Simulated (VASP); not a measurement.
# B4N3 in VASP: notebook, part 2 of 2

VASP 6.6.1. The steps go on from the part before.

**3. Single point, PBE+D3(BJ), collinear spin**

Input file INCAR:

```
SYSTEM = B4N3
PREC = Accurate ; ENCUT = 520
EDIFF = 1E-7 ; ISMEAR = 0
SIGMA = 0.05 ; LREAL = .False.
LASPH = .True. ; NELM = 150
ALGO = Fast ; ISIF = 2
LWAVE = .False. ; LCHARG = .False.
ISPIN = 2 ; MAGMOM = 0 0 0 1 0 0 0
LORBIT = 11 ; LDIPOL = .True.
IDIPOL = 3 ; DIPOL = 0.5 0.5 0.490
GGA = PE ; IVDW = 12
NBANDS = 26
```

Input file KPOINTS:

```
regular mesh
0
Gamma
  12 12 1
  0 0 0
```

Input file POSCAR:

```
B4N3
1.0
    2.5061138137      0.0000000000      0.0000000000
   -1.2530569069      2.1703582275      0.0000000000
    0.0000000000      0.0000000000     25.5926876598
B N
4 3
Direct
    0.6666666667      0.3333333333      0.3321261179
    0.3333333333      0.6666666667      0.4618041167
    0.0000000000      0.0000000000      0.5914100035
    0.6666666667      0.3333333333      0.6642898916
    0.3333333333      0.6666666667      0.3322402185
    0.0000000000      0.0000000000      0.4618475022
    0.6666666667      0.3333333333      0.5880226020
```

Potentials or basis: VASP PAW PBE potentials, release 64 (B, N).

Run with:

```
$ cat potpaw_PBE.64/B/POTCAR potpaw_PBE.64/N/POTCAR > POTCAR
$ mpirun -np 1 vasp_std > vasp.out
```

OUTCAR:

```text
SYSTEM = B4N3
   PREC = Accurate
   ENCUT = 520
   EDIFF = 1E-7
   ISMEAR = 0
   LREAL = .False.
   LASPH = .True.
   NELM = 150
   ISIF = 2
   ISPIN = 2
   LORBIT = 11
   GGA = PE
   IVDW = 12
 IVDW          = 12

 ion  position               nearest neighbor table
   1  0.667  0.333  0.332-   5 1.45   5 1.45   5 1.45
   2  0.333  0.667  0.462-   6 1.45   6 1.45   6 1.45
   3  0.000  0.000  0.591-   7 1.45   7 1.45   7 1.45
   4  0.667  0.333  0.664-   7 1.95
   5  0.333  0.667  0.332-   1 1.45   1 1.45   1 1.45
   6  0.000  0.000  0.462-   2 1.45   2 1.45   2 1.45
   7  0.667  0.333  0.588-   3 1.45   3 1.45   3 1.45   4 1.95

  LATTYP: Found a hexagonal cell.
 ALAT       =     2.5061138137
 C/A-ratio  =    10.2121011105

  Lattice vectors:

 A1 = (   2.5061138137,   0.0000000000,   0.0000000000)
 A2 = (  -1.2530569069,   2.1703582275,   0.0000000000)
 A3 = (   0.0000000000,   0.0000000000,  25.5926876598)

[... 1287 lines left out ...]
  Total      -0.08304    -0.08304    -0.10540     0.00000     0.00000     0.00000
  in kB      -0.95574    -0.95574    -1.21317     0.00000     0.00000     0.00000
  external pressure =       -1.04 kB  Pullay stress =        0.00 kB

 VOLUME and BASIS-vectors are now :
 -----------------------------------------------------------------------------
  energy-cutoff  :      520.00
  volume of cell :      139.20
      direct lattice vectors                 reciprocal lattice vectors
     2.506113814  0.000000000  0.000000000     0.399024176  0.230376716  0.000000000
    -1.253056907  2.170358227  0.000000000     0.000000000  0.460753431  0.000000000
     0.000000000  0.000000000 25.592687660     0.000000000  0.000000000  0.039073661

 POSITION                                       TOTAL-FORCE (eV/Angst)
 -----------------------------------------------------------------------------------
      1.25306      0.72345      8.50000         0.000000     -0.000000      0.056234
     -0.00000      1.44691     11.81881        -0.000000     -0.000000      0.021189
      0.00000      0.00000     15.13577        -0.000000      0.000000     -0.018631
      1.25306      0.72345     17.00096         0.000000     -0.000000     -0.016548
     -0.00000      1.44691      8.50292         0.000000     -0.000000     -0.057092
      0.00000      0.00000     11.81992         0.000000     -0.000000     -0.015622
      1.25306      0.72345     15.04908        -0.000000      0.000000      0.030470
 -----------------------------------------------------------------------------------
    total drift:                                0.000000     -0.000000      0.000324

  FREE ENERGIE OF THE ION-ELECTRON SYSTEM (eV)
  ---------------------------------------------------
  free  energy   TOTEN  =       -56.6805813791 eV

  energy  without entropy=      -56.6801895808  energy(sigma->0) =      -56.68038548

 vacuum level on the upper side and lower side of the slab         5.197         2.896

 total charge

# of ion       s       p       d       tot
------------------------------------------
    1        0.743   1.424   0.000   2.168
    2        0.744   1.424   0.000   2.167
    3        0.727   1.453   0.000   2.180
    4        0.803   0.616   0.000   1.419
    5        1.225   2.793   0.000   4.019
    6        1.225   2.795   0.000   4.020
    7        1.235   2.782   0.000   4.017
--------------------------------------------------
tot          6.702  13.288   0.000  19.990

 magnetization (x)

# of ion       s       p       d       tot
------------------------------------------
    1        0.000   0.000   0.000   0.000
    2       -0.000   0.000   0.000   0.000
    3       -0.000  -0.000   0.000  -0.000
    4       -0.000  -0.000   0.000  -0.000
    5       -0.000  -0.000   0.000  -0.000
    6       -0.000  -0.000   0.000  -0.000
    7       -0.000   0.000   0.000   0.000
--------------------------------------------------
tot         -0.000   0.000   0.000  -0.000
```

OSZICAR:

```text
N       E                     dE             d eps       ncg     rms          rms(c)
DAV:   1     0.164030907374E+03    0.16403E+03   -0.11664E+04  1992   0.857E+02
DAV:   2    -0.429063537233E+02   -0.20694E+03   -0.19554E+03  2636   0.218E+02
DAV:   3    -0.600492498404E+02   -0.17143E+02   -0.16944E+02  2572   0.661E+01
[... 25 lines left out ...]
RMM:  29    -0.556434968856E+02   -0.21860E-05   -0.12466E-08  1954   0.433E-04    0.104E-04
RMM:  30    -0.556434977528E+02   -0.86728E-06   -0.62551E-09  1846   0.332E-04    0.674E-05
RMM:  31    -0.556434980972E+02   -0.34432E-06   -0.28963E-09  1730   0.287E-04    0.388E-05
RMM:  32    -0.556434982271E+02   -0.12998E-06   -0.16258E-09  1682   0.267E-04    0.229E-05
RMM:  33    -0.556434982687E+02   -0.41513E-07   -0.32444E-10  1522   0.240E-04
   1 F= -.56680581E+02 E0= -.56680385E+02  d E =-.391798E-03  mag=     0.0000
```

stdout:

```text
POSCAR found type information on POSCAR B N
 POSCAR found :  2 types and       7 ions
 scaLAPACK will be used
 LDA part: xc-table for (Slater+PW92), standard interpolation
 POSCAR, INCAR and KPOINTS ok, starting setup
 FFT: planning ... GRIDC
 FFT: planning ... GRID_SOFT
 FFT: planning ... GRID
 WAVECAR not read
 entering main loop
WARNING in EDDRMM: call to ZHEGV failed, returncode =   6  3     25
```

Wall time 4.7 min (1 thread of Oxide Virtual Turin-like, shared host); peak memory 0.34 GiB.

Results:

* Free energy: -56.6806 eV
* Largest force: 0.057 eV/Å
* Net moment: 0.00 μB per cell
* Valence electrons inside the program's atomic spheres: B 2.17, 2.18, 1.42 (each value once); N 4.02
* Dispersion energy per atom: -0.148 eV

Forces on the atoms (eV/Å):
```
B    0.000  0.000  0.056
B    0.000  0.000  0.021
B    0.000  0.000 -0.019
B    0.000  0.000 -0.017
N    0.000  0.000 -0.057
N    0.000  0.000 -0.016
N    0.000  0.000  0.030
```

Levels at points of the mesh, in eV from the Fermi level:
Spin up:
```csv
k point,band 11,band 12,band 13,band 14,band 15,band 16
"(0.00, 0.00, 0.00)",-5.07,-4.96,-4.96,0.24,1.29,2.67
"(0.50, 0.00, 0.00)",-4.79,-4.49,-4.16,-1.47,0.83,1.38
```
Spin down:
| k point | band 10 | band 11 | band 12 | band 13 | band 14 | band 15 | band 16 | band 17 |
| --- | --- | --- | --- | --- | --- | --- | --- | --- |
| (0.00, 0.00, 0.00) | -5.07 | -5.07 | -4.96 | -4.96 | 0.24 | 1.29 | 2.70 | 3.36 |
| (0.50, 0.00, 0.00) | -7.06 | -4.79 | -4.49 | -4.16 | -1.47 | 0.83 | 1.38 | 2.18 |

**4. Single point, PBE+D3(BJ), collinear spin**

Input file INCAR:

```
SYSTEM = B4N3
PREC = Accurate ; ENCUT = 520
EDIFF = 1E-7 ; ISMEAR = 0
SIGMA = 0.05 ; LREAL = .False.
LASPH = .True. ; NELM = 150
ALGO = Normal ; ISIF = 2
LWAVE = .False. ; LCHARG = .True.
ISPIN = 2 ; MAGMOM = 0 0 0 1 0 0 0
LORBIT = 11 ; LDIPOL = .True.
IDIPOL = 3 ; DIPOL = 0.5 0.5 0.499
GGA = PE ; IVDW = 12
LELF = .True. ; LVHAR = .True.
LVACPOTAV = .True. ; NBANDS = 26
```

Input file KPOINTS:

```
Automatic mesh
0
Gamma
  12 12 1
  0 0 0
```

Input file POSCAR:

```
B4N3
1.0
    2.5061138137      0.0000000000      0.0000000000
   -1.2530569069      2.1703582275      0.0000000000
    0.0000000000      0.0000000000     25.5926876598
B N
4 3
Direct
    0.6666666667      0.3333333333      0.3321261179
    0.3333333333      0.6666666667      0.4622996952
    0.0000000000      0.0000000000      0.5911577774
    0.3333333333      0.6666666667      0.7185028419
    0.3333333333      0.6666666667      0.3322402185
    0.0000000000      0.0000000000      0.4623260284
    0.6666666667      0.3333333333      0.5910061374
```

Run with:

```
$ cat potpaw_PBE.64/B/POTCAR potpaw_PBE.64/N/POTCAR > POTCAR
$ mpirun -np 1 vasp_std > vasp.out
```

It took 5.3 min on 1 thread of Oxide Virtual Turin-like, shared host; peak memory 0.34 GiB.

The run converged. Its results:

| Item | Value |
| --- | --- |
| Free energy | -56.8615 eV |
| Largest force | 0.057 eV/Å |
| Net moment | 0.03 μB per cell |
| Valence electrons inside the program's atomic spheres | B 2.17, 1.33 (each value once); N 4.02 |
| Dispersion energy per atom | -0.140 eV |

Forces in eV/Å, atoms in the order of the input:
```
B    0.000  0.000  0.057
B    0.000  0.000 -0.001
B    0.000  0.000  0.005
B    0.000  0.000 -0.002
N    0.000  0.000 -0.055
N    0.000  0.000 -0.005
N    0.000  0.000  0.002
```

Levels at points of the mesh, in eV from the Fermi level:
Spin up:
```csv
k point,band 12,band 13,band 14,band 15,band 16,band 17
"(0.00, 0.00, 0.00)",-2.41,-2.41,-1.35,3.69,4.76,4.86
"(0.50, 0.00, 0.00)",-2.33,-2.08,-1.81,2.72,3.28,3.78
```
Spin down:
```csv
k point,band 10,band 11,band 12,band 13,band 14,band 15,band 16,band 17,band 18,band 19
"(0.00, 0.00, 0.00)",-2.51,-2.51,-2.41,-2.41,-1.28,3.70,4.79,4.93,5.66,6.34
"(0.50, 0.00, 0.00)",-2.69,-2.34,-2.33,-2.08,-1.80,2.78,3.28,3.78,4.24,6.22
```
